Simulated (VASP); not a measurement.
# CoSn3 (Fm-3m) in VASP: notebook

The runs below take CoSn3 through single point, with PBE.

All numbers are computed with VASP 6.6.1; they aren't measurements. Logs are shortened: lines on timing, memory, paths and dates and some standing lists are left out, and cuts for length are marked.

### 1 The cell of the first run

It takes space group Fm-3m (No. 225, cubic). The conventional cell has a = 7.098 Å, b = 7.098 Å, c = 7.098 Å, α = 90.00°, β = 90.00°, γ = 90.00°. Sn (site symmetry -43m) has 10 Sn at 3.07 to 3.55 Å and 4 Co at 3.07 Å within 4.0 Å. Sn (site symmetry m-3m) has 8 Sn at 3.07 Å and 6 Co at 3.55 Å within 4.0 Å. Co (site symmetry m-3m) has 14 Sn at 3.07 to 3.55 Å within 4.0 Å.

### 2 Single point, PBE, collinear spin, ferromagnetic start

INCAR reads:

```
SYSTEM = CoSn3
PREC     = Accurate       ! precision mode
ENCUT    = 520            ! plane-wave cutoff, eV
EDIFF    = 1E-6           ! SCF threshold, eV
ISMEAR   = 0              ! smearing method
SIGMA    = 0.1            ! smearing width, eV
LREAL    = .FALSE.        ! projectors in reciprocal space
LASPH    = .TRUE.         ! aspherical terms in the spheres
NELM     = 150            ! most SCF steps
ALGO     = Normal         ! electronic algorithm
ISIF     = 2              ! what is computed and relaxed
LWAVE    = .FALSE.        ! write WAVECAR
LCHARG   = .FALSE.        ! write CHGCAR
ISPIN    = 2              ! spin polarisation
MAGMOM   = 0 0 0 2        ! initial moments
LORBIT   = 11             ! projections on sites
LMAXMIX  = 4              ! l up to which the mixer works
GGA      = PE             ! functional
NBANDS   = 38             ! bands
```

KPOINTS reads:

```
Automatic mesh
0
G
  10 10 10
  0 0 0
```

POSCAR reads:

```
CoSn3
1.0
    0.0000000000      3.5491965900      3.5491965900
    3.5491965900      0.0000000000      3.5491965900
    3.5491965900      3.5491965900      0.0000000000
Sn Co
3 1
Direct
    0.2500000000      0.2500000000      0.2500000000
    0.7500000000      0.7500000000      0.7500000000
    0.5000000000      0.5000000000      0.5000000000
    0.0000000000      0.0000000000      0.0000000000
```

Potentials or basis: VASP PAW PBE potentials, release 64 (Sn_d, Co).

Launch:

```
cat potpaw_PBE.64/Sn_d/POTCAR potpaw_PBE.64/Co/POTCAR > POTCAR
mpirun -np 1 vasp_std > vasp.out
```

OUTCAR:

```text
SYSTEM = CoSn3
   PREC = Accurate
   ENCUT = 520
   EDIFF = 1E-6
   ISMEAR = 0
   LREAL = .FALSE.
   LASPH = .TRUE.
   NELM = 150
   ISIF = 2
   ISPIN = 2
   LORBIT = 11
   GGA = PE

 ion  position               nearest neighbor table
   1  0.250  0.250  0.250-   4 3.07   4 3.07   4 3.07   3 3.07   3 3.07   3 3.07   4 3.07   3 3.07
                             2 3.55   2 3.55   2 3.55   2 3.55   2 3.55   2 3.55
   2  0.750  0.750  0.750-   3 3.07   3 3.07   3 3.07   4 3.07   4 3.07   4 3.07   4 3.07   3 3.07
                             1 3.55   1 3.55   1 3.55   1 3.55   1 3.55   1 3.55
   3  0.500  0.500  0.500-   1 3.07   1 3.07   1 3.07   2 3.07   2 3.07   2 3.07   2 3.07   1 3.07

   4  0.000  0.000  0.000-   2 3.07   2 3.07   2 3.07   1 3.07   1 3.07   1 3.07   2 3.07   1 3.07

  LATTYP: Found a face centered cubic cell.
 ALAT       =     7.0983931800

  Lattice vectors:

 A1 = (   0.0000000000,   3.5491965900,   3.5491965900)
 A2 = (   3.5491965900,   0.0000000000,   3.5491965900)
 A3 = (   3.5491965900,   3.5491965900,   0.0000000000)

Analysis of symmetry for initial positions (statically):
=====================================================================
 Subroutine PRICEL returns:
 Original cell was already a primitive cell.

 Routine SETGRP: Setting up the symmetry group for a
 face centered cubic supercell.

 Subroutine GETGRP returns: Found 48 space group operations
 (whereof 48 operations were pure point group operations)
 out of a pool of 48 trial point group operations.

The static configuration has the point symmetry O_h .

Analysis of symmetry for dynamics (positions and initial velocities):
=====================================================================
 Subroutine PRICEL returns:
 Original cell was already a primitive cell.

 Routine SETGRP: Setting up the symmetry group for a
 face centered cubic supercell.

 Subroutine GETGRP returns: Found 48 space group operations
 (whereof 48 operations were pure point group operations)
 out of a pool of 48 trial point group operations.

The dynamic configuration has the point symmetry O_h .

Analysis of structural, dynamic, and magnetic symmetry:
=====================================================================
 Subroutine PRICEL returns:
 Original cell was already a primitive cell.

 Routine SETGRP: Setting up the symmetry group for a
 face centered cubic supercell.

 Subroutine GETGRP returns: Found 48 space group operations
 (whereof 48 operations were pure point group operations)
 out of a pool of 48 trial point group operations.

The overall configuration has the point symmetry O_h .

 Subroutine INISYM returns: Found 48 space group operations
 (whereof 48 operations are pure point group operations),
 and found     1 'primitive' translations

[... 132 lines left out ...]
  volume of cell :       89.42
 maximum number of plane-waves:      2450
 NGX is ok and might be reduce to    40
   NGX = 19   NGY = 19   NGZ = 19

 number of electron      51.0000014 magnetization       0.9513313

 Free energy of the ion-electron system (eV)
  ---------------------------------------------------
  ext. energy  EPLUGINS =         0.00000000
  ---------------------------------------------------
  free energy    TOTEN  =       -16.78875341 eV

  energy without entropy =      -16.77319833  energy(sigma->0) =      -16.78097587

 E-fermi :   8.6881     XC(G=0): -10.9348

 val. band max:        8.6758099255   @ k =   0.4000   0.3000   0.1000
 cond. band min:       8.6945729314   @ k =  -0.2000   0.3000   0.1000
 fundamental gap:      0.0187630059
 Fermi energy:         8.6880811632

 spin component 1

 k-point     1 :       0.0000    0.0000    0.0000
  band No.  band energies     occupation
      1     -12.9588      1.00000
      2     -12.9588      1.00000
      3     -12.9588      1.00000
      4     -12.9295      1.00000
      5     -12.9295      1.00000
      6     -12.7446      1.00000
[... 949 lines left out ...]
     36      16.0206      0.00000
     37      17.0079      0.00000

 [... further k-points ...]

 spin component 2

 k-point     1 :       0.0000    0.0000    0.0000
  band No.  band energies     occupation
      1     -12.9606      1.00000
      2     -12.9606      1.00000
      3     -12.9606      1.00000
      4     -12.9354      1.00000
      5     -12.9354      1.00000
      6     -12.7517      1.00000
[... 949 lines left out ...]
     36      16.0361      0.00000
     37      17.0061      0.00000

 [... further k-points ...]

 [bands above 37 left out]

------------------------ aborting loop because EDIFF is reached ----------------------------------------

  FORCE on cell =-STRESS in cart. coord.  units (eV):
  Direction    XX          YY          ZZ          XY          YZ          ZX
  --------------------------------------------------------------------------------------
  -------------------------------------------------------------------------------------
  Total       -0.0152211     -0.0152211     -0.0152211      0.0000000      0.0000000      0.0000000
  in kB       -0.2727314     -0.2727314     -0.2727314      0.0000000      0.0000000      0.0000000
  external PRESSURE =      -0.2727314 kB  Pullay stress =       0.0000000 kB

 VOLUME and BASIS-vectors are now :
 -----------------------------------------------------------------------------
  energy-cutoff  :      520.00
  volume of cell :       89.42
      direct lattice vectors                 reciprocal lattice vectors
     0.000000000  3.549196590  3.549196590    -0.140876953  0.140876953  0.140876953
     3.549196590  0.000000000  3.549196590     0.140876953 -0.140876953  0.140876953
     3.549196590  3.549196590  0.000000000     0.140876953  0.140876953 -0.140876953

 POSITION                                       TOTAL-FORCE (eV/Angst)
 -----------------------------------------------------------------------------------
      1.77460      1.77460      1.77460        -0.000000     -0.000000     -0.000000
      5.32379      5.32379      5.32379         0.000000     -0.000000      0.000000
      3.54920      3.54920      3.54920        -0.000000      0.000000     -0.000000
      0.00000      0.00000      0.00000        -0.000000      0.000000     -0.000000
 -----------------------------------------------------------------------------------
    total drift:                               -0.000000     -0.000000      0.000000

  FREE ENERGIE OF THE ION-ELECTRON SYSTEM (eV)
  ---------------------------------------------------
  free  energy   TOTEN  =       -16.7887534106 eV

  energy  without entropy=      -16.7731983331  energy(sigma->0) =      -16.78097587

 total charge

# of ion       s       p       d       tot
------------------------------------------
    1        1.259   0.949   9.997  12.205
    2        1.259   0.949   9.997  12.205
    3        1.300   0.946  10.009  12.255
    4        0.321   0.188   7.338   7.846
--------------------------------------------------
tot          4.138   3.032  37.342  44.512

 magnetization (x)

# of ion       s       p       d       tot
------------------------------------------
    1        0.013  -0.049  -0.006  -0.041
    2        0.013  -0.049  -0.006  -0.041
    3       -0.011   0.015  -0.007  -0.003
    4        0.000  -0.006   1.213   1.207
--------------------------------------------------
tot          0.016  -0.089   1.195   1.122
```

OSZICAR:

```text
N       E                     dE             d eps       ncg     rms          rms(c)
DAV:   1     0.503424151198E+03    0.50342E+03   -0.23536E+04  7496   0.210E+03
DAV:   2     0.562215697526E+02   -0.44720E+03   -0.43075E+03  7144   0.541E+02
DAV:   3    -0.144091886995E+02   -0.70631E+02   -0.68775E+02  7822   0.178E+02
DAV:   4    -0.178315411921E+02   -0.34224E+01   -0.34047E+01  8194   0.426E+01
DAV:   5    -0.179519030950E+02   -0.12036E+00   -0.12034E+00 10000   0.741E+00    0.140E+01
DAV:   6    -0.339020545131E+02   -0.15950E+02   -0.53879E+01  8196   0.622E+01    0.408E+01
DAV:   7    -0.183728246784E+02    0.15529E+02   -0.17428E+01  8152   0.435E+01    0.146E+01
DAV:   8    -0.167830968550E+02    0.15897E+01   -0.37017E+00  8470   0.142E+01    0.241E+00
DAV:   9    -0.167919057404E+02   -0.88089E-02   -0.41359E-01  7946   0.340E+00    0.119E+00
DAV:  10    -0.167884244583E+02    0.34813E-02   -0.29844E-02  8808   0.115E+00    0.387E-01
DAV:  11    -0.167895758988E+02   -0.11514E-02   -0.54779E-03  9034   0.579E-01    0.369E-01
DAV:  12    -0.167887692982E+02    0.80660E-03   -0.18691E-03  8512   0.348E-01    0.953E-02
DAV:  13    -0.167887771364E+02   -0.78382E-05   -0.14240E-04  8482   0.778E-02    0.644E-02
DAV:  14    -0.167887553580E+02    0.21778E-04   -0.40903E-05  7722   0.438E-02    0.108E-02
DAV:  15    -0.167887537887E+02    0.15693E-05   -0.37480E-06  5950   0.161E-02    0.597E-03
DAV:  16    -0.167887534106E+02    0.37807E-06   -0.45752E-07  4136   0.516E-03
   1 F= -.16788753E+02 E0= -.16780976E+02  d E =-.155551E-01  mag=     0.9511
```

stdout:

```text
POSCAR found type information on POSCAR SnCo
 POSCAR found :  2 types and       4 ions
 scaLAPACK will be used
 LDA part: xc-table for (Slater+PW92), standard interpolation
 POSCAR, INCAR and KPOINTS ok, starting setup
 FFT: planning ... GRIDC
 FFT: planning ... GRID_SOFT
 FFT: planning ... GRID
 WAVECAR not read
 entering main loop
```

Wall time 4 min (1 thread of AMD EPYC 9R45 (Zen 5), shared host); peak memory 0.4 GiB.

Results:

| Quantity | Value |
| --- | --- |
| Free energy | -16.7888 eV |
| Pressure | 0.0 GPa |
| Net moment | 0.95 μB per cell |
| Site moments | Sn -0.04, -0.00; Co +1.21 μB |
| Valence electrons inside the program's atomic spheres | Sn 12.21, 12.26; Co 7.85 |

Levels at points of the mesh, in eV from the Fermi level:
Spin up:
```csv
k point,band 22,band 23,band 24,band 25,band 26,band 27,band 28,band 29,band 30,band 31
"(0.00, 0.00, 0.00)",-1.38,-1.38,-0.91,-0.91,-0.91,0.38,0.38,0.38,1.79,1.79
"(0.50, 0.00, 0.00)",-1.45,-1.45,-0.90,-0.90,-0.39,-0.39,-0.37,3.32,3.72,4.94
"(0.50, 0.50, 0.00)",-1.52,-1.52,-1.30,-1.08,-0.89,3.95,3.95,4.00,4.84,4.84
```
Spin down:
```csv
k point,band 21,band 22,band 23,band 24,band 25,band 26,band 27,band 28,band 29,band 30
"(0.00, 0.00, 0.00)",-2.22,-0.93,-0.93,-0.93,-0.45,-0.45,1.18,1.18,1.18,1.71
"(0.50, 0.00, 0.00)",-1.72,-0.99,-0.99,-0.42,-0.42,0.52,0.53,0.53,3.25,3.80
"(0.50, 0.50, 0.00)",-2.69,-0.43,-0.43,-0.33,-0.07,0.32,3.97,4.01,4.01,4.81
```

Caveat: spin-orbit coupling is left out, which moves the levels of the heavy elements.

### 3 Single point, PBE, collinear spin, ferromagnetic start

INCAR reads:

```
PREC = Accurate ; ENCUT = 520
EDIFF = 1E-7 ; ISMEAR = 0
SIGMA = 0.1 ; LREAL = F
LASPH = T ; NELM = 150
ALGO = Fast ; ISIF = 2
LWAVE = F ; LCHARG = F
ISPIN = 2 ; MAGMOM = 0 0 0 0.5
LORBIT = 11 ; LMAXMIX = 4
GGA = PE ; NBANDS = 38
```

KPOINTS reads:

```
regular mesh
0
Gamma
  10 10 10
```

POSCAR is that of step 2.

Potentials or basis: VASP PAW PBE potentials, release 64 (Sn_d, Co).

Launch:

```
cat potpaw_PBE.64/Sn_d/POTCAR potpaw_PBE.64/Co/POTCAR > POTCAR
mpirun -np 1 vasp_std > vasp.out
```

OUTCAR:

```text
PREC = Accurate
   ENCUT = 520
   EDIFF = 1E-7
   ISMEAR = 0
   LREAL = F
   LASPH = T
   NELM = 150
   ISIF = 2
   ISPIN = 2
   LORBIT = 11
   GGA = PE

 ion  position               nearest neighbor table
   1  0.250  0.250  0.250-   4 3.07   4 3.07   4 3.07   3 3.07   3 3.07   3 3.07   4 3.07   3 3.07
                             2 3.55   2 3.55   2 3.55   2 3.55   2 3.55   2 3.55
   2  0.750  0.750  0.750-   3 3.07   3 3.07   3 3.07   4 3.07   4 3.07   4 3.07   4 3.07   3 3.07
                             1 3.55   1 3.55   1 3.55   1 3.55   1 3.55   1 3.55
   3  0.500  0.500  0.500-   1 3.07   1 3.07   1 3.07   2 3.07   2 3.07   2 3.07   2 3.07   1 3.07

[... 2159 lines left out ...]
     3.549196590  3.549196590  0.000000000     0.140876953  0.140876953 -0.140876953

 POSITION                                       TOTAL-FORCE (eV/Angst)
 -----------------------------------------------------------------------------------
      1.77460      1.77460      1.77460        -0.000000      0.000000      0.000000
      5.32379      5.32379      5.32379         0.000000      0.000000     -0.000000
      3.54920      3.54920      3.54920         0.000000     -0.000000      0.000000
      0.00000      0.00000      0.00000         0.000000     -0.000000      0.000000
 -----------------------------------------------------------------------------------
    total drift:                               -0.000000     -0.000000      0.000000

  FREE ENERGIE OF THE ION-ELECTRON SYSTEM (eV)
  ---------------------------------------------------
  free  energy   TOTEN  =       -16.7887532105 eV

  energy  without entropy=      -16.7731716169  energy(sigma->0) =      -16.78096241

 total charge

# of ion       s       p       d       tot
------------------------------------------
    1        1.259   0.949   9.997  12.205
    2        1.259   0.949   9.997  12.205
    3        1.300   0.946  10.009  12.255
    4        0.321   0.188   7.337   7.846
--------------------------------------------------
tot          4.138   3.033  37.341  44.512

 magnetization (x)

# of ion       s       p       d       tot
------------------------------------------
    1        0.013  -0.049  -0.006  -0.041
    2        0.013  -0.049  -0.006  -0.041
    3       -0.011   0.015  -0.007  -0.003
    4        0.000  -0.006   1.214   1.208
--------------------------------------------------
tot          0.016  -0.089   1.196   1.123
```

It took 14 min on 1 thread of Intel Xeon Platinum 8259CL at 2.50GHz (Skylake/Cascade Lake), shared host; peak memory 0.44 GiB.

What came out:

| Property | Result |
| --- | --- |
| Free energy | -16.7888 eV |
| Pressure | -0.1 GPa |
| Net moment | 0.95 μB per cell |
| Site moments | Sn -0.04, -0.00; Co +1.21 μB |
| Valence electrons inside the program's atomic spheres | Sn 12.21, 12.26; Co 7.85 |

Levels at points of the mesh, in eV from the Fermi level:
Spin up:
```tsv
k point	band 22	band 23	band 24	band 25	band 26	band 27	band 28	band 29	band 30	band 31
(0.00, 0.00, 0.00)	-1.38	-1.38	-0.91	-0.91	-0.91	0.38	0.38	0.38	1.79	1.79
(0.50, 0.00, 0.00)	-1.45	-1.45	-0.90	-0.90	-0.39	-0.39	-0.37	3.32	3.72	4.93
(0.50, 0.50, 0.00)	-1.52	-1.52	-1.31	-1.08	-0.89	3.95	3.95	4.00	4.84	4.84
```
Spin down:
| k point | band 23 | band 24 | band 25 | band 26 | band 27 | band 28 |
| --- | --- | --- | --- | --- | --- | --- |
| (0.00, 0.00, 0.00) | -0.93 | -0.93 | -0.45 | -0.45 | 1.18 | 1.18 |
| (0.50, 0.00, 0.00) | -0.99 | -0.42 | -0.42 | 0.52 | 0.53 | 0.53 |
| (0.50, 0.50, 0.00) | -0.43 | -0.33 | -0.07 | 0.32 | 3.97 | 4.01 |

Caveat: spin-orbit coupling is left out, which moves the levels of the heavy elements.
